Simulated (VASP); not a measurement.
# KNa3Ge (Pm-3m) in VASP: single point with PBE

Aim: the single point of KNa3Ge with PBE.

Everything below comes from runs of VASP 6.6.1. Logs are shortened: lines on timing, memory, paths and dates and some standing lists are left out, and cuts for length are marked.

## Step 1: The cell of the first run

It takes space group Pm-3m (No. 221, cubic). The conventional cell has a = 5.847 Å, b = 5.847 Å, c = 5.847 Å, α = 90.00°, β = 90.00°, γ = 90.00°. Within 3.9 Å of K (site symmetry m-3m) lie 6 Na at 2.92 Å. Within 3.9 Å of Na (site symmetry 4/mmm) lie 2 K at 2.92 Å. Ge (site symmetry m-3m) has 12 Na at 4.13 Å and 8 K at 5.06 Å within 5.4 Å.

The cell was generated, and may not be a known phase.

## Step 2: Single point, PBE

Input file INCAR:

```
SYSTEM = KNa3Ge
PREC = Accurate ; ENCUT = 500
EDIFF = 1E-6 ; ISMEAR = 0
SIGMA = 0.1 ; LREAL = .False.
LASPH = .True. ; NELM = 120
ALGO = Normal ; ISIF = 2
LWAVE = .False. ; LCHARG = .True.
GGA = PE ; LELF = .True.
LVHAR = .True. ; NBANDS = 30
GGA_COMPAT = .False.
```

Input file KPOINTS:

```
regular mesh
0
Gamma
  4 4 4
  0 0 0
```

Input file POSCAR:

```
KNa3Ge
1.0
    5.8466497622      0.0000000000      0.0000000000
    0.0000000000      5.8466497622      0.0000000000
    0.0000000000      0.0000000000      5.8466497622
K Na Ge
1 3 1
Direct
    0.5000000000      0.5000000000      0.5000000000
    0.0000000000      0.5000000000      0.5000000000
    0.5000000000      0.0000000000      0.5000000000
    0.5000000000      0.5000000000      0.0000000000
    0.0000000000      0.0000000000      0.0000000000
```

Potentials or basis: VASP PAW PBE potentials, release 64 (K_sv, Na_pv, Ge_d).

Command:

```sh
cat potpaw_PBE.64/K_sv/POTCAR potpaw_PBE.64/Na_pv/POTCAR potpaw_PBE.64/Ge_d/POTCAR > POTCAR
mpirun -np 1 vasp_std > vasp.out
```

OUTCAR:

```text
SYSTEM = KNa3Ge
   PREC = Accurate
   ENCUT = 500
   EDIFF = 1E-6
   ISMEAR = 0
   LREAL = .False.
   LASPH = .True.
   NELM = 120
   ISIF = 2
   GGA = PE

 ion  position               nearest neighbor table
   1  0.500  0.500  0.500-   2 2.92   3 2.92   4 2.92   4 2.92   3 2.92   2 2.92
   2  0.000  0.500  0.500-   1 2.92   1 2.92
   3  0.500  0.000  0.500-   1 2.92   1 2.92
   4  0.500  0.500  0.000-   1 2.92   1 2.92
   5  0.000  0.000  0.000-

  LATTYP: Found a simple cubic cell.
 ALAT       =     5.8466497622

  Lattice vectors:

 A1 = (   5.8466497622,   0.0000000000,   0.0000000000)
 A2 = (   0.0000000000,   5.8466497622,   0.0000000000)
 A3 = (   0.0000000000,   0.0000000000,   5.8466497622)

Analysis of symmetry for initial positions (statically):
=====================================================================
 Subroutine PRICEL returns:
 Original cell was already a primitive cell.

 Routine SETGRP: Setting up the symmetry group for a
 simple cubic supercell.

 Subroutine GETGRP returns: Found 48 space group operations
 (whereof 48 operations were pure point group operations)
 out of a pool of 48 trial point group operations.

The static configuration has the point symmetry O_h .

Analysis of symmetry for dynamics (positions and initial velocities):
=====================================================================
 Subroutine PRICEL returns:
 Original cell was already a primitive cell.

 Routine SETGRP: Setting up the symmetry group for a
 simple cubic supercell.

 Subroutine GETGRP returns: Found 48 space group operations
 (whereof 48 operations were pure point group operations)
 out of a pool of 48 trial point group operations.

The dynamic configuration has the point symmetry O_h .

 Subroutine INISYM returns: Found 48 space group operations
 (whereof 48 operations are pure point group operations),
 and found     1 'primitive' translations

----------------------------------------------------------------------------------------

                                     Primitive cell

  volume of cell :     199.8579

  direct lattice vectors                    reciprocal lattice vectors
     5.846649762  0.000000000  0.000000000     0.171038123  0.000000000  0.000000000
     0.000000000  5.846649762  0.000000000     0.000000000  0.171038123  0.000000000
     0.000000000  0.000000000  5.846649762     0.000000000  0.000000000  0.171038123
[... 75 lines left out ...]
   EDIFF  = 0.1E-05   stopping-criterion for ELM
   LREAL  =      F    real-space projection
   EDIFFG = 0.1E-04   stopping-criterion for IOM
   NSW    =      0    number of steps for IOM
   IBRION =     -1    ionic relax: 0-MD 1-quasi-New 2-CG
   NFREE  =      0    steps in history (QN), initial steepest desc. (CG)
   ISIF   =      2    stress and relaxation
   ISYM   =      2    0-nonsym 1-usesym 2-fastsym
   POTIM  = 0.5000    time-step for ionic-motion
   TEBEG  =    0.0;   TEEND  =   0.0 temperature during run
   PSTRESS=    0.0 pullay stress
   NELECT =      44.0000    total number of electrons
   NUPDOWN=      -1.0000    fix difference up-down
   EMIN   =  10.00;   EMAX   =-10.00  energy-range for DOS
   EFERMI =   0.00;   METHOD = LEGACY
   ISMEAR =     0;   SIGMA  =   0.10  broadening in eV -4-tet -1-fermi 0-gaus
   EFERMI_NEDOS =   21; number of points for ismear=-14 and -15
   IALGO  =     38    algorithm
   IMIX   =      4    mixing-type and parameters
     AMIX     =   0.40;   BMIX     =  1.00
     AMIX_MAG =   1.60;   BMIX_MAG =  1.00
  volume/ion in A,a.u.               =      39.97       269.74
  Fermi-wavevector in a.u.,A,eV,Ry     =   0.988520  1.868031 13.295220  0.977171
  Thomas-Fermi vector in A             =   2.120052
   LORBIT       =      0    0 simple, 1 ext, 2 COOP (PROOUT), +10 PAW based schemes
   GGA     = PE    functional components
   LHFCALC =     F    Hartree Fock is set to
   AEXX    =    0.0000 exact exchange contribution
   IVDW    =     0    specifies the selected vdW correction
   LEPSILON=     F    determine dielectric tensor
   LRPA    =     F    only Hartree local field effects (RPA)
 non-spin polarized calculation
 Gauss-broadening in eV      SIGMA  =   0.10
  energy-cutoff  :      500.00
  volume of cell :      199.86
 maximum number of plane-waves:      5112
 NGX is ok and might be reduce to    48
   NGX = 21   NGY = 21   NGZ = 21

 number of electron      44.0000064 magnetization

 Free energy of the ion-electron system (eV)
  ---------------------------------------------------
  ext. energy  EPLUGINS =         0.00000000
  ---------------------------------------------------
  free energy    TOTEN  =        -5.80815367 eV

  energy without entropy =       -5.78243301  energy(sigma->0) =       -5.79529334

 E-fermi :   0.6714     XC(G=0):  -6.8135

 val. band max:        0.6428492774   @ k =   0.2500   0.2500   0.0000
 cond. band min:       0.7723556406   @ k =   0.5000   0.2500   0.0000
 fundamental gap:      0.1295063632
 Fermi energy:         0.6713981300

 k-point     1 :       0.0000    0.0000    0.0000
  band No.  band energies     occupation
      1     -32.7153      2.00000
      2     -25.2418      2.00000
      3     -25.2418      2.00000
      4     -25.2418      2.00000
      5     -25.0599      2.00000
      6     -25.0599      2.00000
[... 319 lines left out ...]
     29       3.7059      0.00000
     30       4.0950      0.00000

------------------------ aborting loop because EDIFF is reached ----------------------------------------

  FORCE on cell =-STRESS in cart. coord.  units (eV):
  Direction    XX          YY          ZZ          XY          YZ          ZX
  --------------------------------------------------------------------------------------
  -------------------------------------------------------------------------------------
  Total        0.0224401      0.0224401      0.0224401      0.0000000      0.0000000      0.0000000
  in kB        0.1798931      0.1798931      0.1798931      0.0000000      0.0000000      0.0000000
  external PRESSURE =       0.1798931 kB  Pullay stress =       0.0000000 kB

 VOLUME and BASIS-vectors are now :
 -----------------------------------------------------------------------------
  energy-cutoff  :      500.00
  volume of cell :      199.86
      direct lattice vectors                 reciprocal lattice vectors
     5.846649762  0.000000000  0.000000000     0.171038123  0.000000000  0.000000000
     0.000000000  5.846649762  0.000000000     0.000000000  0.171038123  0.000000000
     0.000000000  0.000000000  5.846649762     0.000000000  0.000000000  0.171038123

 POSITION                                       TOTAL-FORCE (eV/Angst)
 -----------------------------------------------------------------------------------
      2.92332      2.92332      2.92332         0.000000      0.000000      0.000000
      0.00000      2.92332      2.92332         0.000000      0.000000      0.000000
      2.92332      0.00000      2.92332         0.000000      0.000000      0.000000
      2.92332      2.92332      0.00000         0.000000      0.000000      0.000000
      0.00000      0.00000      0.00000         0.000000      0.000000      0.000000
 -----------------------------------------------------------------------------------
    total drift:                                0.000000     -0.000000     -0.000000

  FREE ENERGIE OF THE ION-ELECTRON SYSTEM (eV)
  ---------------------------------------------------
  free  energy   TOTEN  =        -5.8081536664 eV

  energy  without entropy=       -5.7824330140  energy(sigma->0) =       -5.79529334
```

OSZICAR:

```text
N       E                     dE             d eps       ncg     rms          rms(c)
DAV:   1     0.407714836298E+03    0.40771E+03   -0.21913E+04   656   0.181E+03
DAV:   2     0.422095878520E+02   -0.36551E+03   -0.35848E+03   612   0.539E+02
DAV:   3    -0.385986882119E+01   -0.46069E+02   -0.45539E+02   890   0.163E+02
DAV:   4    -0.620415141155E+01   -0.23443E+01   -0.23202E+01   812   0.353E+01
DAV:   5    -0.630926345431E+01   -0.10511E+00   -0.10509E+00   950   0.577E+00    0.312E+00
DAV:   6    -0.584587251565E+01    0.46339E+00   -0.15176E+00   806   0.534E+00    0.395E+00
DAV:   7    -0.582707417092E+01    0.18798E-01   -0.11792E-01   852   0.184E+00    0.264E+00
DAV:   8    -0.581027345720E+01    0.16801E-01   -0.10710E-01   754   0.178E+00    0.214E-01
DAV:   9    -0.580820595830E+01    0.20675E-02   -0.13451E-02   894   0.787E-01    0.143E-01
DAV:  10    -0.580819110667E+01    0.14852E-04   -0.24057E-03   874   0.340E-01    0.477E-02
DAV:  11    -0.580814329833E+01    0.47808E-04   -0.29440E-04   774   0.123E-01    0.228E-02
DAV:  12    -0.580815432003E+01   -0.11022E-04   -0.26829E-05  1086   0.281E-02    0.648E-03
DAV:  13    -0.580815366640E+01    0.65362E-06   -0.16163E-06   588   0.752E-03
   1 F= -.58081537E+01 E0= -.57952933E+01  d E =-.257207E-01
```

stdout:

```text
POSCAR found type information on POSCAR K NaGe
 POSCAR found :  3 types and       5 ions
 scaLAPACK will be used
 LDA part: xc-table for (Slater+PW92), standard interpolation
 POSCAR, INCAR and KPOINTS ok, starting setup
 FFT: planning ... GRIDC
 FFT: planning ... GRID_SOFT
 FFT: planning ... GRID
 WAVECAR not read
 entering main loop
```

It took 91 s on 1 thread of Intel Xeon 8481C, shared host; peak memory 0.34 GiB.

Results:

```yaml
Free_energy: -5.8082 eV
Pressure: 0.0 GPa
Band_gap_on_the_k_mesh: zero (bands 22 and 23 overlap by 0.67 eV)
```

The gap in the log of VASP goes by the Fermi energy; the results here count the filled bands.